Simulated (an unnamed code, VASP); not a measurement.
**Mo: VASP beside the unnamed code**

```
Mo
1.0
     4.80587    0.00000    0.00000
    -2.40293    4.16200    0.00000
     0.00000    0.00000    2.63848
Mo
3
Direct
  0.00000 0.00000 0.00000
  0.33333 0.66667 0.50000
  0.66667 0.33333 0.50000
```

Alike in both runs: task single point; functional revPBE; k mesh 9 × 9 × 14; occupations fermi-dirac, width 0.1 eV; no spin polarisation.

|  | VASP | unnamed code |
| --- | --- | --- |
| version | VASP 6.6.1 | unnamed code |
| potentials or method | VASP PAW PBE potentials, release 64 (Mo_sv) | plane waves (420 eV) with PAW, scalar-relativistic |
| plane-wave cutoff (eV) | 520 | 420 |
| valence electrons in the cell | 42 | 42 |

|  | VASP | unnamed code | unnamed code less VASP |
| --- | --- | --- | --- |
| pressure (GPa) | -14.6 | -15.0 | -0.34 |
| traceless stress, the component that is largest in VASP (GPa) | -1.91 | -1.97 | -0.066 |

VASP's potentials were made for PBE, not for revPBE.
